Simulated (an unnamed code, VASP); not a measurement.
# Two plane-wave programs on H6C2O

```
C O H
1.0
     7.29363    0.00000    0.00000
     0.00000    7.29363    0.00000
     0.00000    0.00000    7.29363
C O H
8 4 24
Cartesian
  2.5770 0.9330 2.6147
  2.8238 2.1788 3.4322
  5.5466 6.1291 6.0890
  4.4846 7.1729 6.3629
  6.1841 0.9934 2.9780
  6.1832 1.9274 1.7949
  2.2541 3.8594 -0.3505
  2.1477 4.8809 0.7593
  1.5607 2.8128 3.6610
  3.2989 6.9455 5.6211
  7.1292 1.4281 0.8426
  1.4605 6.0204 0.2211
  1.7015 3.5147 4.3033
  3.2848 1.9054 4.3867
  3.4949 2.8692 2.9033
  3.5162 0.4872 2.2954
  2.0461 0.1984 3.2216
  1.9800 1.1849 1.7379
  2.5884 6.7168 6.2406
  4.2471 7.2152 7.4314
  4.8792 8.1630 6.0908
  6.4622 6.3723 6.6257
  5.2068 5.1376 6.3992
  5.7665 6.0925 5.0214
  7.1001 1.9889 0.0623
  5.1873 1.9708 1.3374
  6.4610 2.9412 2.1122
  5.3950 1.2592 3.6793
  6.0028 -0.0312 2.6372
  7.1330 1.0339 3.5042
  1.2206 6.6566 0.9054
  1.5983 4.4607 1.6051
  3.1457 5.1746 1.1099
  2.7388 2.9485 0.0021
  1.2560 3.5975 -0.7120
  2.8338 4.2628 -1.1839
```

Alike in both runs: functional r2SCAN; k mesh 1 × 1 × 1; occupations fermi-dirac, width 0.02 eV; no spin polarisation.

The unnamed code relaxed the structure, and its values are those at the end. VASP's run is a single point on that final structure, the one shown.

|  | VASP | unnamed code |
| --- | --- | --- |
| version | VASP 6.6.1 | unnamed code |
| potentials or method | VASP PAW PBE potentials, release 64 (C_h, O_h, H_h) | scalar-relativistic, plane waves, PAW |
| plane-wave cutoff (eV) | 1100 | 500 |
| valence electrons in the cell | 80 | 80 |

```csv
,VASP,unnamed code,unnamed code less VASP
gap on the k mesh at the Fermi level (eV),5.37,5.37,-0.002
rms of the force components (eV/Å),0.042,0.039,-0.0027
```

VASP's potentials were made for PBE, not for r2SCAN. The unnamed code's warnings: xc potential rough in thin density.

How long it took:

- unnamed code: 6.4 min of wall time on 1 thread of an Arm Neoverse V2, started by `dft run input.yaml --threads 1 --pin off --max-ram 3072MiB --backend cpu --events-out ev --progress --plain --runs-dir out`.

Each run was timed once on a host shared with other jobs, which can slow it. The unnamed code's time covers its whole relaxation, of 14 steps. The unnamed code was a development build.
